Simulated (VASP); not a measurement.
# MoS2 in VASP: single point with r2SCAN+rVV10

Aim: the single point of MoS2 with r2SCAN+rVV10.

Program: VASP 6.6.1. These are calculated values, not measurements. Logs are shortened: lines on timing, memory, paths and dates and some standing lists are left out, and cuts for length are marked.

## 1. The cell of the first run

The cell holds a slab with vacuum, 3 atoms: a = 3.203 Å, b = 3.203 Å, c = 24.520 Å, α = 90.00°, β = 90.00°, γ = 120.00°.

## 2. Single point, r2SCAN+rVV10

The input, POSCAR:

```
MoS2
1.0
    3.2027506623      0.0000000000      0.0000000000
   -1.6013753312      2.7736634355      0.0000000000
    0.0000000000      0.0000000000     24.5200000000
S Mo
2 1
Direct
    0.6666666667      0.3333333333      0.3083889744
    0.6666666667      0.3333333333      0.4344764810
    0.3333333333      0.6666666667      0.3714216424
```

The input, INCAR.step1:

```
  PREC = Accurate
  ENCUT = 440
  ISMEAR = 0
  SIGMA = 0.04
  LREAL = F
  LASPH = T
  NELM = 120
  LDIPOL = T
  IDIPOL = 3
  DIPOL = 0.5 0.5 0.371
  NBANDS = 20
  GGA = PE
  ALGO = Normal
  EDIFF = 1E-5
  LWAVE = T
  LCHARG = F
  GGA_COMPAT = F
  NELMDL = -8
```

The input, INCAR.step2:

```
  PREC = Accurate
  ENCUT = 440
  EDIFF = 1E-6
  ISMEAR = 0
  SIGMA = 0.04
  LREAL = F
  LASPH = T
  NELM = 120
  ALGO = Normal
  ISIF = 2
  LWAVE = F
  LCHARG = F
  LDIPOL = T
  IDIPOL = 3
  DIPOL = 0.5 0.5 0.371
  METAGGA = R2SCAN
  LMIXTAU = T
  LUSE_VDW = T
  IVDW_NL = 2
  BPARAM = 11.95
  CPARAM = 0.0093
  NBANDS = 20
  ISTART = 1
  GGA_COMPAT = F
```

The input, KPOINTS:

```
Automatic mesh
0
Gamma
  12 12 1
```

Potentials or basis: VASP PAW PBE potentials, release 64 (S, Mo_sv).

On the command line:

```sh
cat potpaw_PBE.64/S/POTCAR potpaw_PBE.64/Mo_sv/POTCAR > POTCAR
cp INCAR.step1 INCAR
mpirun -np 1 vasp_std > vasp.out
cp INCAR.step2 INCAR
mpirun -np 1 vasp_std > vasp.out
```

OUTCAR:

```text
PREC = Accurate
   ENCUT = 440
   EDIFF = 1E-6
   ISMEAR = 0
   LREAL = F
   LASPH = T
   NELM = 120
   ISIF = 2
   METAGGA = R2SCAN
   IVDW_NL = 2
   BPARAM = 11.95
   ISTART = 1

 ion  position               nearest neighbor table
   1  0.667  0.333  0.308-   3 2.41   3 2.41   3 2.41
   2  0.667  0.333  0.434-   3 2.41   3 2.41   3 2.41
   3  0.333  0.667  0.371-   1 2.41   1 2.41   1 2.41   2 2.41   2 2.41   2 2.41

  LATTYP: Found a hexagonal cell.
 ALAT       =     3.2027506623
 C/A-ratio  =     7.6559191100

  Lattice vectors:

 A1 = (   3.2027506623,   0.0000000000,   0.0000000000)
 A2 = (  -1.6013753312,   2.7736634355,   0.0000000000)
 A3 = (   0.0000000000,   0.0000000000,  24.5200000000)

Analysis of symmetry for initial positions (statically):
=====================================================================
 Subroutine PRICEL returns:
 Original cell was already a primitive cell.

 Routine SETGRP: Setting up the symmetry group for a
 hexagonal supercell.

 Subroutine GETGRP returns: Found  6 space group operations
 (whereof  6 operations were pure point group operations)
 out of a pool of 24 trial point group operations.

The static configuration has the point symmetry C_3v.

Analysis of symmetry for dynamics (positions and initial velocities):
=====================================================================
 Subroutine PRICEL returns:
 Original cell was already a primitive cell.

 Routine SETGRP: Setting up the symmetry group for a
 hexagonal supercell.

 Subroutine GETGRP returns: Found  6 space group operations
 (whereof  6 operations were pure point group operations)
 out of a pool of 24 trial point group operations.

The dynamic configuration has the point symmetry C_3v.

 Subroutine INISYM returns: Found  6 space group operations
 (whereof  6 operations are pure point group operations),
 and found     1 'primitive' translations

----------------------------------------------------------------------------------------

                                     Primitive cell

  volume of cell :     217.8198

  direct lattice vectors                    reciprocal lattice vectors
     3.202750662  0.000000000  0.000000000     0.312231611  0.180267005  0.000000000
    -1.601375331  2.773663436  0.000000000     0.000000000  0.360534010  0.000000000
[... 82 lines left out ...]
   LREAL  =      F    real-space projection
   EDIFFG = 0.1E-04   stopping-criterion for IOM
   NSW    =      0    number of steps for IOM
   IBRION =     -1    ionic relax: 0-MD 1-quasi-New 2-CG
   NFREE  =      0    steps in history (QN), initial steepest desc. (CG)
   ISIF   =      2    stress and relaxation
   ISYM   =      2    0-nonsym 1-usesym 2-fastsym
   POTIM  = 0.5000    time-step for ionic-motion
   TEBEG  =    0.0;   TEEND  =   0.0 temperature during run
   PSTRESS=    0.0 pullay stress
   NELECT =      26.0000    total number of electrons
   NUPDOWN=      -1.0000    fix difference up-down
   EMIN   =  10.00;   EMAX   =-10.00  energy-range for DOS
   EFERMI =   0.00;   METHOD = LEGACY
   ISMEAR =     0;   SIGMA  =   0.04  broadening in eV -4-tet -1-fermi 0-gaus
   EFERMI_NEDOS =   21; number of points for ismear=-14 and -15
   IALGO  =     38    algorithm
   IMIX   =      4    mixing-type and parameters
     AMIX     =   0.40;   BMIX     =  1.00
     AMIX_MAG =   1.60;   BMIX_MAG =  1.00
  volume/ion in A,a.u.               =      72.61       489.97
  Fermi-wavevector in a.u.,A,eV,Ry     =   0.806059  1.523231  8.840128  0.649731
  Thomas-Fermi vector in A             =   1.914420
   LORBIT       =      0    0 simple, 1 ext, 2 COOP (PROOUT), +10 PAW based schemes
   METAGGA = R2SCAN    functional components
   LHFCALC =     F    Hartree Fock is set to
   AEXX    =    0.0000 exact exchange contribution
   IVDW_NL    =     2    kernel type
   BPARAM     =11.9500
   IVDW    =     0    specifies the selected vdW correction
   LEPSILON=     F    determine dielectric tensor
   LRPA    =     F    only Hartree local field effects (RPA)
 non-spin polarized calculation
 Gauss-broadening in eV      SIGMA  =   0.04
  energy-cutoff  :      440.00
  volume of cell :      217.82
 maximum number of plane-waves:      4643
 NGX is ok and might be reduce to    24
   NGX = 11   NGY = 11   NGZ = 83

 number of electron      25.9999999 magnetization

 dipolmoment           0.000000      0.000000     -0.000017 electrons x Angstroem

 Free energy of the ion-electron system (eV)
  ---------------------------------------------------
  ext. energy  EPLUGINS =         0.00000000
  ---------------------------------------------------
  free energy    TOTEN  =       -44.34279248 eV

  energy without entropy =      -44.34279248  energy(sigma->0) =      -44.34279248

 E-fermi :  -2.5051     XC(G=0):  -3.1327

 val. band max:       -2.8966703729   @ k =   0.0000   0.0000   0.0000
 cond. band min:      -1.3515225495   @ k =   0.3333   0.3333   0.0000
 fundamental gap:      1.5451478234
 Fermi energy:        -2.5051033965

 k-point     1 :       0.0000    0.0000    0.0000
  band No.  band energies     occupation
      1     -65.8326      2.00000
      2     -39.2342      2.00000
      3     -39.0479      2.00000
      4     -39.0479      2.00000
      5     -17.7508      2.00000
      6     -16.3344      2.00000
[... 426 lines left out ...]
     19       5.1437      0.00000
     20       7.1990      0.00000

------------------------ aborting loop because EDIFF is reached ----------------------------------------

 vacuum level on the upper side and lower side of the slab       (xc-potential included)         0.087         0.087

  FORCE on cell =-STRESS in cart. coord.  units (eV):
  Direction    XX          YY          ZZ          XY          YZ          ZX
  --------------------------------------------------------------------------------------
  -------------------------------------------------------------------------------------
  Total       -0.8899726     -0.8899726     -0.0021693      0.0000000     -0.0000000     -0.0000000
  in kB       -6.5462091     -6.5462091     -0.0159565      0.0000000     -0.0000000     -0.0000000
  external PRESSURE =      -4.3694583 kB  Pullay stress =       0.0000000 kB

 VOLUME and BASIS-vectors are now :
 -----------------------------------------------------------------------------
  energy-cutoff  :      440.00
  volume of cell :      217.82
      direct lattice vectors                 reciprocal lattice vectors
     3.202750662  0.000000000  0.000000000     0.312231611  0.180267005  0.000000000
    -1.601375331  2.773663436  0.000000000     0.000000000  0.360534010  0.000000000
     0.000000000  0.000000000 24.520000000     0.000000000  0.000000000  0.040783034

 POSITION                                       TOTAL-FORCE (eV/Angst)
 -----------------------------------------------------------------------------------
      1.60138      0.92455      7.56170         0.000000      0.000000     -0.021335
      1.60138      0.92455     10.65336         0.000000      0.000000      0.013595
     -0.00000      1.84911      9.10726        -0.000000      0.000000      0.007740
 -----------------------------------------------------------------------------------
    total drift:                               -0.000000     -0.000001     -0.000979

  FREE ENERGIE OF THE ION-ELECTRON SYSTEM (eV)
  ---------------------------------------------------
  free  energy   TOTEN  =       -44.3427924769 eV

  energy  without entropy=      -44.3427924769  energy(sigma->0) =      -44.34279248

 vacuum level on the upper side and lower side of the slab         3.261         3.261
```

OSZICAR.step1:

```text
N       E                     dE             d eps       ncg     rms          rms(c)
DAV:   1     0.135354520034E+03    0.13535E+03   -0.12596E+04  1064   0.885E+02
DAV:   2    -0.114795008045E+02   -0.14683E+03   -0.14199E+03  1004   0.206E+02
DAV:   3    -0.232331340725E+02   -0.11754E+02   -0.11669E+02  1052   0.518E+01
[... 15 lines left out ...]
DAV:  19    -0.218464102096E+02   -0.98695E-04   -0.78101E-06   760   0.138E-02    0.410E-03
DAV:  20    -0.218464496324E+02   -0.39423E-04   -0.18560E-06   624   0.750E-03    0.117E-03
DAV:  21    -0.218464762520E+02   -0.26620E-04   -0.13353E-06   688   0.333E-03    0.187E-03
DAV:  22    -0.218464910757E+02   -0.14824E-04   -0.37545E-07   592   0.220E-03    0.889E-04
DAV:  23    -0.218464959649E+02   -0.48892E-05   -0.13435E-07   540   0.107E-03
   1 F= -.21846496E+02 E0= -.21846496E+02  d E =-.209324E-12
```

It took 9.2 min on 1 thread of Intel Xeon (Emerald Rapids), shared host; peak memory 0.7 GiB.

What came out:

* Free energy: -44.3428 eV
* Largest force: 0.021 eV/Å
* Band gap on the k mesh: 1.55 eV (least direct gap 1.70 eV)

Forces in eV/Å, atoms in the order of the input:
```
S    0.000  0.000 -0.021
S    0.000  0.000  0.014
Mo   0.000  0.000  0.008
```

Caveat: the PAW data sets were made with another functional, which shifts forces and pressure a little.
